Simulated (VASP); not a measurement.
# Sc (P6_3/mmc) in VASP: single point with PBEsol+D4

Aim: the single point of Sc with PBEsol+D4.

Everything below comes from runs of VASP 6.6.1. Logs are shortened: lines on timing, memory, paths and dates and some standing lists are left out, and cuts for length are marked.

## (1) The cell of the first run

Symmetry: P6_3/mmc, No. 194, hexagonal system. The conventional cell has a = 3.309 Å, b = 3.309 Å, c = 5.273 Å, α = 90.00°, β = 90.00°, γ = 120.00°. Sc (site symmetry -6m2) has 12 Sc at 3.26 to 3.31 Å within 4.3 Å.

## (2) Single point, PBEsol+D4

Contents of POSCAR:

```
Sc
1.0
    3.3090000000      0.0000000000      0.0000000000
   -1.6545000000      2.8656780611      0.0000000000
    0.0000000000      0.0000000000      5.2733000000
Sc
2
Direct
    0.6666666667      0.3333333333      0.7500000000
    0.3333333333      0.6666666667      0.2500000000
```

Contents of INCAR.step1:

```
PREC = Accurate
ENCUT = 520
EDIFF = 1E-6
ISMEAR = 1
SIGMA = 0.1
LREAL = F
LASPH = T
NELM = 80
ALGO = Normal
ISIF = 2
LWAVE = F
LCHARG = T
LMAXMIX = 4
GGA = PS
IVDW = 13
NBANDS = 18
```

Contents of KPOINTS.step1:

```
Automatic mesh
0
Gamma
  9 9 5
```

Contents of INCAR.step2:

```
PREC = Accurate
ENCUT = 520
EDIFF = 1E-6
ISMEAR = -5
SIGMA = 0.1
LREAL = F
LASPH = T
NELM = 80
ALGO = Normal
ISIF = 2
LWAVE = F
LCHARG = F
LMAXMIX = 4
GGA = PS
IVDW = 13
LORBIT = 10
NEDOS = 1001
ICHARG = 11
```

Contents of KPOINTS.step2:

```
Automatic mesh
0
Gamma
  14 14 8
```

Potentials or basis: VASP PAW PBE potentials, release 64 (Sc_sv).

Launch:

```bash
cat potpaw_PBE.64/Sc_sv/POTCAR > POTCAR
cp INCAR.step1 INCAR
cp KPOINTS.step1 KPOINTS
mpirun -np 1 vasp_std > vasp.out
cp INCAR.step2 INCAR
cp KPOINTS.step2 KPOINTS
mpirun -np 1 vasp_std > vasp.out
```

OUTCAR:

```text
PREC = Accurate
   ENCUT = 520
   EDIFF = 1E-6
   ISMEAR = -5
   LREAL = F
   LASPH = T
   NELM = 80
   ISIF = 2
   GGA = PS
   IVDW = 13
   LORBIT = 10
   ICHARG = 11

 ion  position               nearest neighbor table
   1  0.667  0.333  0.750-   2 3.26   2 3.26   2 3.26   2 3.26   2 3.26   2 3.26
   2  0.333  0.667  0.250-   1 3.26   1 3.26   1 3.26   1 3.26   1 3.26   1 3.26

  LATTYP: Found a hexagonal cell.
 ALAT       =     3.3090000000
 C/A-ratio  =     1.5936234512

  Lattice vectors:

 A1 = (   3.3090000000,   0.0000000000,   0.0000000000)
 A2 = (  -1.6545000000,   2.8656780611,   0.0000000000)
 A3 = (   0.0000000000,   0.0000000000,   5.2733000000)

Analysis of symmetry for initial positions (statically):
=====================================================================
 Subroutine PRICEL returns:
 Original cell was already a primitive cell.

 Routine SETGRP: Setting up the symmetry group for a
 hexagonal supercell.

 Subroutine GETGRP returns: Found 24 space group operations
 (whereof 12 operations were pure point group operations)
 out of a pool of 24 trial point group operations.

The static configuration has the point symmetry D_3d.
 The point group associated with its full space group is D_6h.

Analysis of symmetry for dynamics (positions and initial velocities):
=====================================================================
 Subroutine PRICEL returns:
 Original cell was already a primitive cell.

 Routine SETGRP: Setting up the symmetry group for a
 hexagonal supercell.

 Subroutine GETGRP returns: Found 24 space group operations
 (whereof 12 operations were pure point group operations)
 out of a pool of 24 trial point group operations.

The dynamic configuration has the point symmetry D_3d.
 The point group associated with its full space group is D_6h.

 Subroutine INISYM returns: Found 24 space group operations
 (whereof 12 operations are pure point group operations),
 and found     1 'primitive' translations

----------------------------------------------------------------------------------------

                                     Primitive cell

  volume of cell :      50.0042

  direct lattice vectors                    reciprocal lattice vectors
     3.309000000  0.000000000  0.000000000     0.302206105  0.174478776  0.000000000
    -1.654500000  2.865678061  0.000000000     0.000000000  0.348957552  0.000000000
     0.000000000  0.000000000  5.273300000     0.000000000  0.000000000  0.189634574

  length of vectors
     3.309000000  3.309000000  5.273300000     0.348957552  0.348957552  0.189634574

  position of ions in fractional coordinates (direct lattice)
     0.666666667  0.333333333  0.750000000
     0.333333333  0.666666667  0.250000000

  ion indices of the primitive-cell ions
   primitive index   ion index
                 1           1
                 2           2

----------------------------------------------------------------------------------------

 KPOINTS: Automatic mesh

Automatic generation of k-mesh.
 Grid dimensions read from file:
 generate k-points for:   14   14    8

 Generating k-lattice:

  Cartesian coordinates                     Fractional coordinates (reciprocal lattice)
     0.021586150  0.012462770  0.000000000     0.071428571  0.000000000  0.000000000
     0.000000000  0.024925539  0.000000000     0.000000000  0.071428571  0.000000000
     0.000000000  0.000000000  0.023704322     0.000000000  0.000000000  0.125000000

  Length of vectors
     0.024925539  0.024925539  0.023704322

  Shift w.r.t. Gamma in fractional coordinates (k-lattice)
     0.000000000  0.000000000  0.000000000

 TETIRR: Found   1624 inequivalent tetrahedra from     9408

 Subroutine IBZKPT returns following result:
 ===========================================

 Found    120 irreducible k-points:

 Following reciprocal coordinates:
            Coordinates               Weight
  0.000000  0.000000  0.000000      1.000000
  0.071429  0.000000  0.000000      6.000000
  0.142857  0.000000  0.000000      6.000000
  0.214286 -0.000000  0.000000      6.000000
  0.285714  0.000000  0.000000      6.000000
  0.357143  0.000000  0.000000      6.000000
[... 16 lines left out ...]
  0.285714  0.285714  0.000000      6.000000
  0.357143  0.285714  0.000000      6.000000
 [... further k-points ...]
   k-points           NKPTS =    120   k-points in BZ     NKDIM =    120   number of bands    NBANDS=     15
   number of dos      NEDOS =   1001   number of ions     NIONS =      2
   total plane-waves  NPLWV =  31360
   dimension x,y,z NGX =    28 NGY =   28 NGZ =   40
   dimension x,y,z NGXF=    56 NGYF=   56 NGZF=   80
   ions per type =               2
   NGX,Y,Z   is equivalent  to a cutoff of  14.07, 14.07, 12.61 a.u.
   NGXF,Y,Z  is equivalent  to a cutoff of  28.13, 28.13, 25.22 a.u.
 SYSTEM =  unknown system
   PREC   = accura    normal or accurate (medium, high low for compatibility)
   ISTART =      0    job   : 0-new  1-cont  2-samecut
   ICHARG =     11    charge: 1-file 2-atom 10-const
   ISPIN  =      1    spin polarized calculation?
   LNONCOLLINEAR =      F non collinear calculations
   LSORBIT =      F    spin-orbit coupling
   LASPH  =      T    aspherical Exc in radial PAW
   ENCUT  =  520.0 eV  38.22 Ry    6.18 a.u.   6.15  6.15  9.80*2*pi/ulx,y,z
   NELM   =     80;   NELMIN=  2; NELMDL=  0     # of ELM steps
   EDIFF  = 0.1E-05   stopping-criterion for ELM
   LREAL  =      F    real-space projection
   EDIFFG = 0.1E-04   stopping-criterion for IOM
   NSW    =      0    number of steps for IOM
   IBRION =     -1    ionic relax: 0-MD 1-quasi-New 2-CG
   NFREE  =      0    steps in history (QN), initial steepest desc. (CG)
   ISIF   =      2    stress and relaxation
   ISYM   =      2    0-nonsym 1-usesym 2-fastsym
   POTIM  = 0.5000    time-step for ionic-motion
   TEBEG  =    0.0;   TEEND  =   0.0 temperature during run
   PSTRESS=    0.0 pullay stress
   NELECT =      22.0000    total number of electrons
   NUPDOWN=      -1.0000    fix difference up-down
   EMIN   =  10.00;   EMAX   =-10.00  energy-range for DOS
   EFERMI =   0.00;   METHOD = LEGACY
   ISMEAR =    -5;   SIGMA  =   0.10  broadening in eV -4-tet -1-fermi 0-gaus
   EFERMI_NEDOS =   21; number of points for ismear=-14 and -15
   IALGO  =     38    algorithm
   IMIX   =      4    mixing-type and parameters
     AMIX     =   0.40;   BMIX     =  1.00
     AMIX_MAG =   1.60;   BMIX_MAG =  1.00
  volume/ion in A,a.u.               =      25.00       168.72
  Fermi-wavevector in a.u.,A,eV,Ry     =   1.245127  2.352948 21.093660  1.550340
  Thomas-Fermi vector in A             =   2.379363
   LORBIT       =     10    0 simple, 1 ext, 2 COOP (PROOUT), +10 PAW based schemes
   GGA     = PS    functional components
   LHFCALC =     F    Hartree Fock is set to
   AEXX    =    0.0000 exact exchange contribution
   IVDW    =    13    specifies the selected vdW correction
   LEPSILON=     F    determine dielectric tensor
   LRPA    =     F    only Hartree local field effects (RPA)
 non-spin polarized calculation
 Fermi weights with tetrahedron method with Bloechl corrections
  energy-cutoff  :      520.00
  volume of cell :       50.00
 maximum number of plane-waves:      1387
 NGX is ok and might be reduce to    28

 number of electron      22.0000000 magnetization

 Free energy of the ion-electron system (eV)
  ---------------------------------------------------
  ext. energy  EPLUGINS =         0.00000000
  ---------------------------------------------------
  free energy    TOTEN  =       -13.18071363 eV

  energy without entropy =      -13.18071363  energy(sigma->0) =      -13.18071363

 E-fermi :   3.4966     XC(G=0):  -9.9329

 val. band max:        3.5041995220   @ k =   0.3571   0.2857   0.5000
 cond. band min:       3.4714031663   @ k =   0.2143   0.2143   0.2500
 fundamental gap:     -0.0327963557
 Fermi energy:         3.4965714564

 k-point     1 :       0.0000    0.0000    0.0000
  band No.  band energies     occupation
      1     -45.7573      2.00000
      2     -45.6948      2.00000
      3     -24.6528      2.00000
      4     -24.3281      2.00000
      5     -24.3281      2.00000
      6     -24.2707      2.00000
      7     -24.2707      2.00000
      8     -24.2512      2.00000
      9      -1.6187      2.00000
     10       1.8210      2.00000
     11       3.9261      0.00000
     12       5.0775      0.00000
     13       5.0776      0.00000
     14       5.1921      0.00000
     15       5.4855      0.00000

 k-point     2 :       0.0714    0.0000    0.0000
  band No.  band energies     occupation
      1     -45.7550      2.00000
      2     -45.6938      2.00000
      3     -24.6464      2.00000
      4     -24.3412      2.00000
      5     -24.3324      2.00000
      6     -24.2845      2.00000
      7     -24.2726      2.00000
      8     -24.2539      2.00000
      9      -1.5069      2.00000
     10       1.9173      2.00000
     11       3.8387      0.00000
     12       4.8575      0.00000
     13       5.1583      0.00000
     14       5.3486      0.00000
     15       5.4215      0.00000
[... 365 lines left out ...]
      3     -24.5507      2.00000
      4     -24.5063      2.00000
      5     -24.4606      2.00000
      6     -24.4477      2.00000
      7     -24.3999      2.00000
      8     -24.3747      2.00000
      9       2.2896      2.00000
     10       2.9922      2.00000
     11       3.0159      2.00000
     12       3.0667      2.00000
     13       4.4529      0.00000
     14       4.6270      0.00000
     15       5.3767      0.00000

 k-point    24 :       0.3571    0.2857    0.0000
  band No.  band energies     occupation
      1     -45.6907      2.00000
      2     -45.6856      2.00000
      3     -24.5513      2.00000
      4     -24.4881      2.00000
      5     -24.4853      2.00000
      6     -24.4261      2.00000
      7     -24.4131      2.00000
      8     -24.3939      2.00000
      9       2.6713      2.00000
     10       2.8699      2.00000
     11       2.9797      2.00000
     12       3.0332      2.00000
     13       4.4706      0.00000
     14       4.5053      0.00000
     15       5.4676      0.00000

 [... further k-points ...]

------------------------ aborting loop because EDIFF is reached ----------------------------------------

  DFT-D4 for vdW energy calculation

  Edisp (eV):   -0.30765

  FORCE on cell =-STRESS in cart. coord.  units (eV):
  Direction    XX          YY          ZZ          XY          YZ          ZX
  --------------------------------------------------------------------------------------
  -------------------------------------------------------------------------------------
  Total      -0.95070    -0.95070    -1.54145     0.00000    -0.00000    -0.00000
  in kB     -30.46137   -30.46137   -49.38928     0.00000    -0.00000    -0.00000
  external pressure =      -36.77 kB  Pullay stress =        0.00 kB

 VOLUME and BASIS-vectors are now :
 -----------------------------------------------------------------------------
  energy-cutoff  :      520.00
  volume of cell :       50.00
      direct lattice vectors                 reciprocal lattice vectors
     3.309000000  0.000000000  0.000000000     0.302206105  0.174478776  0.000000000
    -1.654500000  2.865678061  0.000000000     0.000000000  0.348957552  0.000000000
     0.000000000  0.000000000  5.273300000     0.000000000  0.000000000  0.189634574

 POSITION                                       TOTAL-FORCE (eV/Angst)
 -----------------------------------------------------------------------------------
      1.65450      0.95523      3.95498        -0.000000      0.000000      0.000000
     -0.00000      1.91045      1.31832         0.000000     -0.000000      0.000000
 -----------------------------------------------------------------------------------
    total drift:                               -0.000000      0.000000     -0.000000

  FREE ENERGIE OF THE ION-ELECTRON SYSTEM (eV)
  ---------------------------------------------------
  free  energy   TOTEN  =       -13.4883657970 eV

  energy  without entropy=      -13.4883657970  energy(sigma->0) =      -13.48836580

 total charge

# of ion       s       p       d       tot
------------------------------------------
    1        2.274   6.101   0.994   9.370
    2        2.274   6.101   0.994   9.370
--------------------------------------------------
tot          4.548  12.203   1.989  18.739
```

It took 59 s on 1 thread of Intel Xeon Platinum 8559C (Emerald Rapids), shared host; peak memory 0.21 GiB.

Results:

```
Valence electrons inside the program's atomic spheres : Sc 9.37
Dispersion energy per atom                            : -0.154 eV
```

Caveat: the PAW data sets were made with another functional, which shifts forces and pressure a little.
